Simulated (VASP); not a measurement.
# CoO (R3m) in VASP: further runs

CoO is run at these levels: PBEsol, r2SCAN, PBE; tasks: single point.

All numbers are computed with VASP 6.6.1; they aren't measurements. Logs are shortened: lines on timing, memory, paths and dates and some standing lists are left out, and cuts for length are marked.

## Step 1: The cell of the first run

The structure is trigonal, space group R3m (No. 160). Conventional cell: a = 3.204 Å, b = 3.204 Å, c = 7.699 Å, α = 90.00°, β = 90.00°, γ = 120.00°. Within 2.5 Å of Co (site symmetry 3m) lie 4 O at 1.91 to 1.96 Å. Within 2.5 Å of O (site symmetry 3m) lie 4 Co at 1.91 to 1.96 Å.

## Step 2: Single point, PBEsol, collinear spin, ferromagnetic start

Input file INCAR:

```
ALGO = Normal
EDIFF = 1E-6
ENCUT = 520
GGA = PS
ISIF = 2
ISMEAR = -1
ISPIN = 2
LASPH = True
LCHARG = False
LMAXMIX = 4
LORBIT = 11
LREAL = False
LWAVE = False
MAGMOM = 2 0
NBANDS = 18
NELM = 150
PREC = Accurate
SIGMA = 0.05
```

Input file KPOINTS:

```
k-points
0
Gamma
  6 6 6
```

Input file POSCAR:

```
CoO
1.0
    1.6022198417      0.9250420569      2.5664708903
   -1.6022198417      0.9250420569      2.5664708903
    0.0000000000     -1.8500841138      2.5664708903
Co O
1 1
Direct
    0.9989783200      0.9989783200      0.9989783200
    0.7510210300      0.7510210300      0.7510210300
```

Potentials or basis: VASP PAW PBE potentials, release 64 (Co, O).

Launch:

```bash
$ cat potpaw_PBE.64/Co/POTCAR potpaw_PBE.64/O/POTCAR > POTCAR
$ mpirun -np 1 vasp_std > vasp.out
```

OUTCAR:

```text
EDIFF = 1E-6
   ENCUT = 520
   GGA = PS
   ISIF = 2
   ISMEAR = -1
   ISPIN = 2
   LASPH = True
   LORBIT = 11
   LREAL = False
   NELM = 150
   PREC = Accurate

 ion  position               nearest neighbor table
   1  0.999  0.999  0.999-   2 1.91   2 1.96   2 1.96   2 1.96
   2  0.751  0.751  0.751-   1 1.91   1 1.96   1 1.96   1 1.96

  LATTYP: Found a trigonal (rhomboedric) cell.
 ALAT       =     3.1637926700
 COS(alpha) =     0.4870699110

  Lattice vectors:

 A1 = (   1.6022198417,   0.9250420569,   2.5664708903)
 A2 = (  -1.6022198417,   0.9250420569,   2.5664708903)
 A3 = (   0.0000000000,  -1.8500841138,   2.5664708903)

Analysis of symmetry for initial positions (statically):
=====================================================================
 Subroutine PRICEL returns:
 Original cell was already a primitive cell.

 Routine SETGRP: Setting up the symmetry group for a
 trigonal (rhombohedral) supercell.

 Subroutine GETGRP returns: Found  6 space group operations
 (whereof  6 operations were pure point group operations)
 out of a pool of 12 trial point group operations.

The static configuration has the point symmetry C_3v.

Analysis of symmetry for dynamics (positions and initial velocities):
=====================================================================
 Subroutine PRICEL returns:
 Original cell was already a primitive cell.

 Routine SETGRP: Setting up the symmetry group for a
 trigonal (rhombohedral) supercell.

 Subroutine GETGRP returns: Found  6 space group operations
 (whereof  6 operations were pure point group operations)
 out of a pool of 12 trial point group operations.

The dynamic configuration has the point symmetry C_3v.

Analysis of structural, dynamic, and magnetic symmetry:
=====================================================================
 Subroutine PRICEL returns:
 Original cell was already a primitive cell.

 Routine SETGRP: Setting up the symmetry group for a
 trigonal (rhombohedral) supercell.

 Subroutine GETGRP returns: Found  6 space group operations
 (whereof  6 operations were pure point group operations)
 out of a pool of 12 trial point group operations.

The overall configuration has the point symmetry C_3v.

 Subroutine INISYM returns: Found  6 space group operations
 (whereof  6 operations are pure point group operations),
 and found     1 'primitive' translations

----------------------------------------------------------------------------------------

                                     Primitive cell

  volume of cell :      22.8229

  direct lattice vectors                    reciprocal lattice vectors
     1.602219842  0.925042057  2.566470890     0.312067038  0.180171988  0.129880037
    -1.602219842  0.925042057  2.566470890    -0.312067038  0.180171988  0.129880037
     0.000000000 -1.850084114  2.566470890     0.000000000 -0.360343977  0.129880037

  length of vectors
     3.163792670  3.163792670  3.163792670     0.383036037  0.383036037  0.383036037

  position of ions in fractional coordinates (direct lattice)
     0.998978320  0.998978320  0.998978320
     0.751021030  0.751021030  0.751021030

  ion indices of the primitive-cell ions
   primitive index   ion index
                 1           1
                 2           2

----------------------------------------------------------------------------------------

 KPOINTS: k-points

Automatic generation of k-mesh.
 Grid dimensions read from file:
 generate k-points for:    6    6    6

 Generating k-lattice:

  Cartesian coordinates                     Fractional coordinates (reciprocal lattice)
     0.052011173  0.030028665  0.021646673     0.166666667 -0.000000000  0.000000000
    -0.052011173  0.030028665  0.021646673    -0.000000000  0.166666667  0.000000000
     0.000000000 -0.060057329  0.021646673     0.000000000  0.000000000  0.166666667

  Length of vectors
     0.063839339  0.063839339  0.063839339

  Shift w.r.t. Gamma in fractional coordinates (k-lattice)
     0.000000000  0.000000000  0.000000000

 Subroutine IBZKPT returns following result:
 ===========================================

 Found     32 irreducible k-points:

 Following reciprocal coordinates:
            Coordinates               Weight
  0.000000  0.000000  0.000000      1.000000
  0.166667  0.000000  0.000000      6.000000
  0.333333  0.000000  0.000000      6.000000
  0.500000 -0.000000  0.000000      3.000000
  0.166667  0.166667  0.000000      6.000000
  0.333333  0.166667  0.000000     12.000000
[... 16 lines left out ...]
  0.500000  0.500000  0.166667      6.000000
 -0.333333  0.500000  0.166667     12.000000
 [... further k-points ...]
   k-points           NKPTS =     32   k-points in BZ     NKDIM =     32   number of bands    NBANDS=     18
   number of dos      NEDOS =    301   number of ions     NIONS =      2
   total plane-waves  NPLWV =  13824
   dimension x,y,z NGX =    24 NGY =   24 NGZ =   24
   dimension x,y,z NGXF=    48 NGYF=   48 NGZF=   48
   ions per type =               1   1
   NGX,Y,Z   is equivalent  to a cutoff of  12.61, 12.61, 12.61 a.u.
   NGXF,Y,Z  is equivalent  to a cutoff of  25.22, 25.22, 25.22 a.u.
 SYSTEM =  unknown system
   PREC   = accura    normal or accurate (medium, high low for compatibility)
   ISTART =      0    job   : 0-new  1-cont  2-samecut
   ICHARG =      2    charge: 1-file 2-atom 10-const
   ISPIN  =      2    spin polarized calculation?
   LNONCOLLINEAR =      F non collinear calculations
   LSORBIT =      F    spin-orbit coupling
   LASPH  =      T    aspherical Exc in radial PAW
   ENCUT  =  520.0 eV  38.22 Ry    6.18 a.u.   5.88  5.88  5.88*2*pi/ulx,y,z
   NELM   =    150;   NELMIN=  2; NELMDL= -5     # of ELM steps
   EDIFF  = 0.1E-05   stopping-criterion for ELM
   LREAL  =      F    real-space projection
   EDIFFG = 0.1E-04   stopping-criterion for IOM
   NSW    =      0    number of steps for IOM
   IBRION =     -1    ionic relax: 0-MD 1-quasi-New 2-CG
   NFREE  =      0    steps in history (QN), initial steepest desc. (CG)
   ISIF   =      2    stress and relaxation
   ISYM   =      2    0-nonsym 1-usesym 2-fastsym
   POTIM  = 0.5000    time-step for ionic-motion
   TEBEG  =    0.0;   TEEND  =   0.0 temperature during run
   PSTRESS=    0.0 pullay stress
   NELECT =      15.0000    total number of electrons
   NUPDOWN=      -1.0000    fix difference up-down
   EMIN   =  10.00;   EMAX   =-10.00  energy-range for DOS
   EFERMI =   0.00;   METHOD = LEGACY
   ISMEAR =    -1;   SIGMA  =   0.05  broadening in eV -4-tet -1-fermi 0-gaus
   EFERMI_NEDOS =   21; number of points for ismear=-14 and -15
   IALGO  =     38    algorithm
   IMIX   =      4    mixing-type and parameters
     AMIX     =   0.40;   BMIX     =  1.00
     AMIX_MAG =   1.60;   BMIX_MAG =  1.00
  volume/ion in A,a.u.               =      11.41        77.01
  Fermi-wavevector in a.u.,A,eV,Ry     =   1.423360  2.689761 27.564786  2.025955
  Thomas-Fermi vector in A             =   2.543966
   LORBIT       =     11    0 simple, 1 ext, 2 COOP (PROOUT), +10 PAW based schemes
   GGA     = PS    functional components
   LHFCALC =     F    Hartree Fock is set to
   AEXX    =    0.0000 exact exchange contribution
   IVDW    =     0    specifies the selected vdW correction
   LEPSILON=     F    determine dielectric tensor
   LRPA    =     F    only Hartree local field effects (RPA)
 spin polarized calculation
  energy-cutoff  :      520.00
  volume of cell :       22.82
 maximum number of plane-waves:       628
   NGX = 11   NGY = 11   NGZ = 11

 number of electron      15.0000010 magnetization       2.7281000

 Free energy of the ion-electron system (eV)
  ---------------------------------------------------
  ext. energy  EPLUGINS =         0.00000000
  ---------------------------------------------------
  free energy    TOTEN  =       -14.22455815 eV

  energy without entropy =      -14.20534652  energy(sigma->0) =      -14.21495234

 E-fermi :   5.8799     XC(G=0): -11.4942

 val. band max:        5.8678702511   @ k =   0.5000   0.5000   0.3333
 cond. band min:       5.8807716255   @ k =  -0.3333   0.5000   0.3333
 fundamental gap:      0.0129013745
 Fermi energy:         5.8799076716

 spin component 1

 k-point     1 :       0.0000    0.0000    0.0000
  band No.  band energies     occupation
      1     -14.1296      1.00000
      2      -0.3567      1.00000
      3      -0.3050      1.00000
      4      -0.3050      1.00000
      5       3.6070      1.00000
      6       3.6070      1.00000
[... 10 lines left out ...]
     17      26.3093      0.00000
     18      28.5249      0.00000

 k-point     2 :       0.1667    0.0000    0.0000
  band No.  band energies     occupation
      1     -13.9762      1.00000
      2      -0.6643      1.00000
      3      -0.2492      1.00000
      4      -0.2134      1.00000
      5       3.5585      1.00000
      6       3.5650      1.00000
[... 10 lines left out ...]
     17      29.8490      0.00000
     18      30.7924      0.00000

 k-point     3 :       0.3333    0.0000    0.0000
  band No.  band energies     occupation
      1     -13.6600      1.00000
      2      -1.0902      1.00000
      3      -0.0627      1.00000
      4      -0.0477      1.00000
      5       3.5778      1.00000
      6       3.5891      1.00000
[... 412 lines left out ...]
 k-point    23 :       0.5000    0.5000    0.1667
  band No.  band energies     occupation
      1     -13.3394      1.00000
      2      -1.1312      1.00000
      3       0.3067      1.00000
      4       0.4602      1.00000
      5       2.8137      1.00000
      6       3.7408      1.00000
[... 10 lines left out ...]
     17      32.3304      0.00000
     18      32.6414      0.00000

 k-point    24 :      -0.3333    0.5000    0.1667
  band No.  band energies     occupation
      1     -13.2952      1.00000
      2      -0.9345      1.00000
      3       0.1607      1.00000
      4       0.5723      1.00000
      5       2.7279      1.00000
      6       3.3212      1.00000
[... 10 lines left out ...]
     17      31.1303      0.00000
     18      34.8069      0.00000

 [... further k-points ...]

 spin component 2

 k-point     1 :       0.0000    0.0000    0.0000
  band No.  band energies     occupation
      1     -13.5959      1.00000
      2       0.7963      1.00000
      3       0.8716      1.00000
      4       0.8716      1.00000
      5       5.4181      0.99990
      6       5.4181      0.99990
[... 10 lines left out ...]
     17      26.7712      0.00000
     18      28.9882      0.00000

 k-point     2 :       0.1667    0.0000    0.0000
  band No.  band energies     occupation
      1     -13.4351      1.00000
      2       0.3043      1.00000
      3       0.8792      1.00000
      4       0.9345      1.00000
      5       5.3894      0.99995
      6       5.3917      0.99994
[... 10 lines left out ...]
     17      30.2505      0.00000
     18      31.2958      0.00000

 k-point     3 :       0.3333    0.0000    0.0000
  band No.  band energies     occupation
      1     -13.1016      1.00000
      2      -0.4333      1.00000
      3       1.0024      1.00000
      4       1.0360      1.00000
      5       5.4751      0.99970
      6       5.4780      0.99968
[... 412 lines left out ...]
 k-point    23 :       0.5000    0.5000    0.1667
  band No.  band energies     occupation
      1     -12.7625      1.00000
      2      -0.5090      1.00000
      3       1.0387      1.00000
      4       1.2996      1.00000
      5       4.9442      1.00000
      6       5.7470      0.93454
[... 10 lines left out ...]
     17      32.7802      0.00000
     18      33.0575      0.00000

 k-point    24 :      -0.3333    0.5000    0.1667
  band No.  band energies     occupation
      1     -12.7151      1.00000
      2      -0.3054      1.00000
      3       0.8250      1.00000
      4       1.2858      1.00000
      5       4.8808      1.00000
      6       5.5341      0.99901
[... 10 lines left out ...]
     17      31.4555      0.00000
     18      35.3672      0.00000

 [... further k-points ...]

------------------------ aborting loop because EDIFF is reached ----------------------------------------

  FORCE on cell =-STRESS in cart. coord.  units (eV):
  Direction    XX          YY          ZZ          XY          YZ          ZX
  --------------------------------------------------------------------------------------
  -------------------------------------------------------------------------------------
  Total       -1.4462534     -1.4462534     -0.7303967      0.0000000      0.0000000      0.0000000
  in kB     -101.5275219   -101.5275219    -51.2741173      0.0000000      0.0000000      0.0000000
  external PRESSURE =     -84.7763871 kB  Pullay stress =       0.0000000 kB

 VOLUME and BASIS-vectors are now :
 -----------------------------------------------------------------------------
  energy-cutoff  :      520.00
  volume of cell :       22.82
      direct lattice vectors                 reciprocal lattice vectors
     1.602219842  0.925042057  2.566470890     0.312067038  0.180171988  0.129880037
    -1.602219842  0.925042057  2.566470890    -0.312067038  0.180171988  0.129880037
     0.000000000 -1.850084114  2.566470890     0.000000000 -0.360343977  0.129880037

 POSITION                                       TOTAL-FORCE (eV/Angst)
 -----------------------------------------------------------------------------------
      0.00000      0.00000      7.69155         0.000000     -0.000000      0.215128
      0.00000      0.00000      5.78242         0.000000      0.000000     -0.215128
 -----------------------------------------------------------------------------------
    total drift:                                0.000000      0.000000     -0.000044

  FREE ENERGIE OF THE ION-ELECTRON SYSTEM (eV)
  ---------------------------------------------------
  free  energy   TOTEN  =       -14.2245581489 eV

  energy  without entropy=      -14.2053465246  energy(sigma->0) =      -14.21495234

 total charge

# of ion       s       p       d       tot
------------------------------------------
    1        0.348   0.455   7.207   8.010
    2        1.547   3.414   0.000   4.961
--------------------------------------------------
tot          1.895   3.869   7.207  12.971

 magnetization (x)

# of ion       s       p       d       tot
------------------------------------------
    1        0.018   0.049   2.283   2.350
    2        0.021   0.276   0.000   0.297
--------------------------------------------------
tot          0.038   0.326   2.283   2.647
```

Run time: 49 s. Hardware: 1 thread of AMD EPYC 7R13, shared host; peak memory 0.13 GiB.

Results:

```
Free energy                                           : -14.2246 eV
Pressure                                              : -8.5 GPa
Largest force                                         : 0.215 eV/Å
Net moment                                            : 2.73 μB per cell
Site moments                                          : Co +2.35; O +0.30 μB
Valence electrons inside the program's atomic spheres : Co 8.01; O 4.96
```

Forces on the atoms (eV/Å):
```
Co   0.000  0.000  0.215
O    0.000  0.000 -0.215
```

Levels at points of the mesh, in eV from the Fermi level:
Spin up:
```tsv
k point	band 7	band 8	band 9	band 10	band 11	band 12
(0.00, 0.00, 0.00)	0.07	0.27	0.27	0.43	13.88	13.88
(0.50, 0.00, 0.00)	-2.19	-0.52	-0.46	5.61	6.85	13.43
(0.50, 0.50, 0.00)	-1.82	-1.66	-1.58	5.12	9.85	10.95
(0.50, 0.50, 0.50)	-2.22	-0.64	-0.64	5.57	7.17	13.33
```
Spin down:
```tsv
k point	band 4	band 5	band 6	band 7	band 8	band 9
(0.00, 0.00, 0.00)	-5.01	-0.46	-0.46	0.54	2.49	2.49
(0.50, 0.00, 0.00)	-4.81	-0.26	-0.25	0.14	1.64	1.67
(0.50, 0.50, 0.00)	-4.51	-0.94	-0.08	0.06	0.78	0.85
(0.50, 0.50, 0.50)	-4.75	-0.23	-0.23	-0.02	1.51	1.51
```

Caveat: the k points lie up to 0.40 Å⁻¹ apart; the PAW data sets were made with another functional, which shifts forces and pressure a little; a cell with one magnetic atom can't hold antiferromagnetic order, which such compounds often take; semilocal functionals often make such compounds metallic where correlation or magnetic order opens a gap, which also shifts bond lengths.

(Part 1 of 3 ends here.)
